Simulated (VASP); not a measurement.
# NiAsO4 in VASP: single point with PBE+U

Aim: the single point of NiAsO4 with PBE+U.

Everything below comes from runs of VASP 6.6.1. Logs are shortened: lines on timing, memory, paths and dates and some standing lists are left out, and cuts for length are marked.

## 1. The cell of the first run

The cell holds a slab with vacuum, 12 atoms: a = 9.616 Å, b = 4.737 Å, c = 18.765 Å, α = 90.00°, β = 90.00°, γ = 88.55°.

## 2. Single point, PBE+U, collinear spin, ferrimagnetic start

The input, INCAR:

```
SYSTEM = NiAsO4
  PREC = Accurate
  ENCUT = 520
  EDIFF = 1E-7
  ISMEAR = -1
  SIGMA = 0.1
  LREAL = .FALSE.
  LASPH = .TRUE.
  NELM = 150
  ALGO = Normal
  ISIF = 2
  LWAVE = .FALSE.
  LCHARG = .FALSE.
  ISPIN = 2
  MAGMOM = 0.25 0.17 0.43 0.53 0.59 0.5 1.1 0.35 0.02 -0.01 1.66 -1.48
  LORBIT = 11
  LMAXMIX = 4
  LDAU = .TRUE.
  LDAUTYPE = 2
  LDAUL = -1 -1 2
  LDAUU = 0 0 3.06
  LDAUJ = 0 0 0
  LDAUPRINT = 1
  LDIPOL = .TRUE.
  IDIPOL = 3
  DIPOL = 0.5 0.5 0.497
  GGA = PE
  NBANDS = 55
  ISYM = 0
```

The input, KPOINTS:

```
Automatic mesh
0
Gamma
  2 4 1
  0.5 0.5 0
```

The input, POSCAR:

```
NiAsO4
1.0
    9.6155710000      0.0000000000      0.0000000000
    0.1197720000      4.7354390000      0.0000000000
    0.0000000000      0.0000000000     18.7653120800
O As Ni
8 2 2
Direct
    0.2291260000      0.2115550000      0.4550324200
    0.9877580000      0.7609960000      0.4585752500
    0.2659830000      0.7081270000      0.5325685000
    0.9569750000      0.2762880000      0.5319484700
    0.4626980000      0.2590270000      0.5434879500
    0.7627830000      0.7182640000      0.5437714400
    0.5363760000      0.7528410000      0.4578864200
    0.7033700000      0.2296880000      0.4529634200
    0.3629220000      0.4797850000      0.4558936800
    0.8560800000      0.5187620000      0.4583390100
    0.6185570000      0.0016810000      0.5470365800
    0.1211760000      0.0027490000      0.5297335800
```

Potentials or basis: VASP PAW PBE potentials, release 64 (O, As, Ni).

Started as:

```console
$ cat potpaw_PBE.64/O/POTCAR potpaw_PBE.64/As/POTCAR potpaw_PBE.64/Ni/POTCAR > POTCAR
$ mpirun -np 1 vasp_std > vasp.out
```

OUTCAR:

```text
SYSTEM = NiAsO4
   PREC = Accurate
   ENCUT = 520
   EDIFF = 1E-7
   ISMEAR = -1
   LREAL = .FALSE.
   LASPH = .TRUE.
   NELM = 150
   ISIF = 2
   ISPIN = 2
   LORBIT = 11
   GGA = PE
   ISYM = 0

 ion  position               nearest neighbor table
   1  0.229  0.212  0.455-   9 1.83  12 2.02
   2  0.988  0.761  0.459-  10 1.73  12 2.19
   3  0.266  0.708  0.533-  12 1.95   9 2.01
   4  0.957  0.276  0.532-  12 2.02  10 2.03
   5  0.463  0.259  0.543-  11 1.91   9 2.16
   6  0.763  0.718  0.544-  11 1.91  10 2.06
   7  0.536  0.753  0.458-   9 2.14  11 2.20
   8  0.703  0.230  0.453-  10 2.04  11 2.23
   9  0.363  0.480  0.456-   1 1.83   3 2.01   7 2.14   5 2.16
  10  0.856  0.519  0.458-   2 1.73   4 2.03   8 2.04   6 2.06
  11  0.619  0.002  0.547-   6 1.91   5 1.91   7 2.20   8 2.23
  12  0.121  0.003  0.530-   3 1.95   4 2.02   1 2.02   2 2.19

IMPORTANT INFORMATION: All symmetrisations will be switched off!
NOSYMM: (Re-)initialisation of all symmetry stuff for point group C_1.

----------------------------------------------------------------------------------------

                                     Primitive cell

  volume of cell :     854.4588

  direct lattice vectors                    reciprocal lattice vectors
     9.615571000  0.000000000  0.000000000     0.103997984 -0.002630389  0.000000000
     0.119772000  4.735439000  0.000000000     0.000000000  0.211173663  0.000000000
     0.000000000  0.000000000 18.765312080     0.000000000  0.000000000  0.053289815

  length of vectors
     9.615571000  4.736953436 18.765312080     0.104031244  0.211173663  0.053289815

  position of ions in fractional coordinates (direct lattice)
     0.229126000  0.211555000  0.455032420
     0.987758000  0.760996000  0.458575250
     0.265983000  0.708127000  0.532568500
     0.956975000  0.276288000  0.531948470
     0.462698000  0.259027000  0.543487950
     0.762783000  0.718264000  0.543771440
     0.536376000  0.752841000  0.457886420
     0.703370000  0.229688000  0.452963420
     0.362922000  0.479785000  0.455893680
     0.856080000  0.518762000  0.458339010
     0.618557000  0.001681000  0.547036580
     0.121176000  0.002749000  0.529733580

  ion indices of the primitive-cell ions
   primitive index   ion index
                 1           1
                 2           2
                 3           3
                 4           4
                 5           5
                 6           6
                 7           7
                 8           8
                 9           9
                10          10
                11          11
                12          12

----------------------------------------------------------------------------------------

 KPOINTS: Automatic mesh

Automatic generation of k-mesh.
 Grid dimensions read from file:
 generate k-points for:    2    4    1

 Generating k-lattice:

  Cartesian coordinates                     Fractional coordinates (reciprocal lattice)
     0.051998992 -0.001315194  0.000000000     0.500000000  0.000000000  0.000000000
     0.000000000  0.052793416  0.000000000     0.000000000  0.250000000  0.000000000
     0.000000000  0.000000000  0.053289815     0.000000000  0.000000000  1.000000000

  Length of vectors
     0.052015622  0.052793416  0.053289815

  Shift w.r.t. Gamma in fractional coordinates (k-lattice)
     0.500000000  0.500000000  0.000000000

 Subroutine IBZKPT returns following result:
 ===========================================

 Found      4 irreducible k-points:

 Following reciprocal coordinates:
            Coordinates               Weight
  0.250000  0.125000  0.000000      2.000000
 -0.250000  0.125000  0.000000      2.000000
  0.250000  0.375000  0.000000      2.000000
 -0.250000  0.375000  0.000000      2.000000
   k-points           NKPTS =      4   k-points in BZ     NKDIM =      4   number of bands    NBANDS=     55
[... 87 lines left out ...]
  o =  0.9605  v =  0.0000  0.0000  0.0000  0.0000  0.0000 -0.4975  0.0235  0.8591  0.0142  0.1171      0.0000  0.0000  0.0000  0.0000  0.0000  0.0000  0.0000  0.0000  0.0000  0.0000
  o =  0.9701  v =  0.7147 -0.1726 -0.6351 -0.2256 -0.0721  0.0000  0.0000  0.0000  0.0000  0.0000      0.0000  0.0000  0.0000  0.0000  0.0000  0.0000  0.0000  0.0000  0.0000  0.0000
  o =  0.9744  v =  0.1365 -0.4961 -0.0098  0.8559 -0.0516  0.0000  0.0000  0.0000  0.0000  0.0000      0.0000  0.0000  0.0000  0.0000  0.0000  0.0000  0.0000  0.0000  0.0000  0.0000
  o =  0.9806  v =  0.4188  0.6017  0.1279  0.3189  0.5870  0.0000  0.0000  0.0000  0.0000  0.0000      0.0000  0.0000  0.0000  0.0000  0.0000  0.0000  0.0000  0.0000  0.0000  0.0000
  o =  0.9813  v = -0.1877 -0.5160 -0.0832 -0.2218  0.8015  0.0000  0.0000  0.0000  0.0000  0.0000      0.0000  0.0000  0.0000  0.0000  0.0000  0.0000  0.0000  0.0000  0.0000  0.0000

atom =  12  type =  3  l = 2

 onsite density matrix

spin component  1

  0.4921  0.0677 -0.2392 -0.0875 -0.1172
  0.0677  0.7229  0.0670 -0.3235 -0.0915
 -0.2392  0.0670  0.8411  0.0072 -0.0420
 -0.0875 -0.3235  0.0072  0.4462 -0.1967
 -0.1172 -0.0915 -0.0420 -0.1967  0.8246

spin component  2

  0.9363  0.0067 -0.0184  0.0035  0.0069
  0.0067  0.9649  0.0036 -0.0030 -0.0022
 -0.0184  0.0036  0.9581  0.0026  0.0025
  0.0035 -0.0030  0.0026  0.9692 -0.0007
  0.0069 -0.0022  0.0025 -0.0007  0.9672

 occupancies and eigenvectors

  o =  0.1451  v =  0.2625  0.4528  0.0588  0.7809  0.3359  0.0000  0.0000  0.0000  0.0000  0.0000      0.0000  0.0000  0.0000  0.0000  0.0000  0.0000  0.0000  0.0000  0.0000  0.0000
  o =  0.3371  v =  0.8126 -0.3290  0.4405 -0.1614  0.1064  0.0000  0.0000  0.0000  0.0000  0.0000      0.0000  0.0000  0.0000  0.0000  0.0000  0.0000  0.0000  0.0000  0.0000  0.0000
  o =  0.9171  v =  0.2141  0.2665  0.0866  0.1633 -0.9214  0.0000  0.0000  0.0000  0.0000  0.0000      0.0000  0.0000  0.0000  0.0000  0.0000  0.0000  0.0000  0.0000  0.0000  0.0000
  o =  0.9226  v =  0.0000  0.0000  0.0000  0.0000  0.0000  0.8373 -0.1907  0.4729 -0.1048 -0.1673      0.0000  0.0000  0.0000  0.0000  0.0000  0.0000  0.0000  0.0000  0.0000  0.0000
  o =  0.9607  v = -0.0437 -0.7751 -0.2571  0.5526 -0.1606  0.0000  0.0000  0.0000  0.0000  0.0000      0.0000  0.0000  0.0000  0.0000  0.0000  0.0000  0.0000  0.0000  0.0000  0.0000
  o =  0.9651  v =  0.0000  0.0000  0.0000  0.0000  0.0000  0.1897  0.8557  0.1719  0.3971  0.2112      0.0000  0.0000  0.0000  0.0000  0.0000  0.0000  0.0000  0.0000  0.0000  0.0000
  o =  0.9670  v = -0.4723 -0.1219  0.8537  0.1793 -0.0330  0.0000  0.0000  0.0000  0.0000  0.0000      0.0000  0.0000  0.0000  0.0000  0.0000  0.0000  0.0000  0.0000  0.0000  0.0000
  o =  0.9673  v =  0.0000  0.0000  0.0000  0.0000  0.0000 -0.2829 -0.0993  0.6328 -0.2753  0.6587      0.0000  0.0000  0.0000  0.0000  0.0000  0.0000  0.0000  0.0000  0.0000  0.0000
  o =  0.9698  v =  0.0000  0.0000  0.0000  0.0000  0.0000 -0.4219  0.1477  0.5626  0.0096 -0.6954      0.0000  0.0000  0.0000  0.0000  0.0000  0.0000  0.0000  0.0000  0.0000  0.0000
  o =  0.9709  v =  0.0000  0.0000  0.0000  0.0000  0.0000  0.0706  0.4470 -0.1727 -0.8692 -0.0996      0.0000  0.0000  0.0000  0.0000  0.0000  0.0000  0.0000  0.0000  0.0000  0.0000

 number of electron      77.9999987 magnetization       2.9946316

 dipolmoment           0.000000      0.000000     -0.078563 electrons x Angstroem

 Free energy of the ion-electron system (eV)
  ---------------------------------------------------
  ext. energy  EPLUGINS =         0.00000000
  ---------------------------------------------------
  free energy    TOTEN  =       -56.79756993 eV

  energy without entropy =      -56.49225356  energy(sigma->0) =      -56.64491175

 E-fermi :  -4.8461     XC(G=0):  -2.4996

 val. band max:       -4.8594655120   @ k =   0.2500   0.3750   0.0000
 cond. band min:      -4.8404801194   @ k =   0.2500   0.3750   0.0000
 fundamental gap:      0.0189853926
 Fermi energy:        -4.8461030154

 spin component 1

 k-point     1 :       0.2500    0.1250    0.0000
  band No.  band energies     occupation
      1     -23.0669      1.00000
      2     -22.7276      1.00000
      3     -22.2027      1.00000
      4     -21.8616      1.00000
      5     -21.6878      1.00000
      6     -21.5571      1.00000
[... 205 lines left out ...]
     50       1.4280      0.00000
     51       2.1462      0.00000
 Fermi energy:        -4.8461030154

 spin component 2

 k-point     1 :       0.2500    0.1250    0.0000
  band No.  band energies     occupation
      1     -23.0435      1.00000
      2     -22.1919      1.00000
      3     -21.7271      1.00000
      4     -21.3138      1.00000
      5     -21.0221      1.00000
      6     -20.7985      1.00000
[... 205 lines left out ...]
     50       1.5234      0.00000
     51       2.3186      0.00000
 [bands above 51 left out]

------------------------ aborting loop because EDIFF is reached ----------------------------------------

 vacuum level on the upper side and lower side of the slab       (xc-potential included)        -0.144         0.153

  FORCE on cell =-STRESS in cart. coord.  units (eV):
  Direction    XX          YY          ZZ          XY          YZ          ZX
  --------------------------------------------------------------------------------------
  -------------------------------------------------------------------------------------
  Total      -18.8537287    -18.1002133    -14.5959929      3.2849747     -0.2146758      0.0688808
  in kB      -35.3522223    -33.9393218    -27.3686333      6.1595857     -0.4025340      0.1291569
  external PRESSURE =     -32.2200591 kB  Pullay stress =       0.0000000 kB

 VOLUME and BASIS-vectors are now :
 -----------------------------------------------------------------------------
  energy-cutoff  :      520.00
  volume of cell :      854.46
      direct lattice vectors                 reciprocal lattice vectors
     9.615571000  0.000000000  0.000000000     0.103997984 -0.002630389  0.000000000
     0.119772000  4.735439000  0.000000000     0.000000000  0.211173663  0.000000000
     0.000000000  0.000000000 18.765312080     0.000000000  0.000000000  0.053289815

 POSITION                                       TOTAL-FORCE (eV/Angst)
 -----------------------------------------------------------------------------------
      2.22852      1.00181      8.53883         0.639327      0.452558      0.342456
      9.58900      3.60365      8.60531         0.004387     -0.058439     -0.501541
      2.64239      3.35329      9.99381         0.060284      0.008686     -1.095517
      9.23495      1.30834      9.98218         0.287148     -0.153512     -0.952978
      4.48013      1.22661     10.19872         0.417824      0.084776     -0.832693
      7.42062      3.40130     10.20404        -0.399391     -0.119572     -0.908770
      5.24773      3.56503      8.59238        -0.097037     -0.152961      0.584807
      6.79081      1.08767      8.50000         0.894460      1.158422      0.395282
      3.54717      2.27199      8.55499        -1.013548     -0.411250      3.861891
      8.29383      2.45657      8.60087        -0.569300     -0.939482      4.703261
      5.94798      0.00796     10.26531        -0.173064     -0.023087     -3.173396
      1.16551      0.01302      9.94062        -0.051089      0.153861     -2.422802
 -----------------------------------------------------------------------------------
    total drift:                                0.001150      0.001412      0.005529

  FREE ENERGIE OF THE ION-ELECTRON SYSTEM (eV)
  ---------------------------------------------------
  free  energy   TOTEN  =       -56.7975699349 eV

  energy  without entropy=      -56.4922535633  energy(sigma->0) =      -56.64491175

 vacuum level on the upper side and lower side of the slab         1.275         1.595

 total charge

# of ion       s       p       d       tot
------------------------------------------
    1        1.590   3.297   0.000   4.887
    2        1.594   3.320   0.000   4.914
    3        1.584   3.252   0.000   4.836
    4        1.588   3.219   0.000   4.807
    5        1.589   3.209   0.000   4.798
    6        1.587   3.241   0.000   4.828
    7        1.609   3.119   0.000   4.728
    8        1.606   3.150   0.000   4.756
    9        1.298   1.030   0.134   2.463
   10        1.229   1.112   0.178   2.519
   11        0.341   0.343   8.112   8.796
   12        0.325   0.316   8.103   8.744
--------------------------------------------------
tot         15.939  28.608  16.527  61.075

 magnetization (x)

# of ion       s       p       d       tot
------------------------------------------
    1       -0.001   0.212   0.000   0.211
    2       -0.004  -0.001   0.000  -0.005
    3        0.002   0.275   0.000   0.278
    4       -0.007  -0.449   0.000  -0.456
    5        0.007   0.542   0.000   0.549
    6        0.006   0.438   0.000   0.444
    7        0.013   0.899   0.000   0.913
    8        0.007   0.361   0.000   0.368
    9        0.044  -0.013   0.007   0.038
   10        0.009   0.002   0.006   0.018
   11        0.029   0.002   1.590   1.622
   12       -0.023  -0.005  -1.469  -1.498
--------------------------------------------------
tot          0.084   2.263   0.135   2.481
```

Wall time 31 min (1 thread of Intel Xeon Platinum 8488C (Sapphire Rapids), shared host); peak memory 1.2 GiB.

Results:

```
Free energy                                           : -56.7976 eV
Largest force                                         : 4.830 eV/Å
Net moment                                            : 2.99 μB per cell
Site moments                                          : O +0.21, -0.01, +0.28, -0.46, +0.55, +0.44, +0.91, +0.37; As +0.04, +0.02; Ni +1.62, -1.50 μB
Valence electrons inside the program's atomic spheres : O 4.89, 4.91, 4.84, 4.81, 4.80, 4.83, 4.73, 4.76; As 2.46, 2.52; Ni 8.80, 8.74
```

Forces in eV/Å, atoms in the order of the input:
```
O    0.639  0.453  0.342
O    0.004 -0.058 -0.502
O    0.060  0.009 -1.096
O    0.287 -0.154 -0.953
O    0.418  0.085 -0.833
O   -0.399 -0.120 -0.909
O   -0.097 -0.153  0.585
O    0.894  1.158  0.395
As  -1.014 -0.411  3.862
As  -0.569 -0.939  4.703
Ni  -0.173 -0.023 -3.173
Ni  -0.051  0.154 -2.423
```

Eigenvalues of the final occupation matrices:
```csv
site,spin,trace,eigenvalues
site 11 d,1,4.86,0.95 0.97 0.97 0.98 0.98
site 11 d,2,3.27,0.17 0.42 0.78 0.94 0.96
site 12 d,1,3.33,0.15 0.34 0.92 0.96 0.97
site 12 d,2,4.80,0.92 0.97 0.97 0.97 0.97
```

The state reached can hang on the start; a lower one may exist.
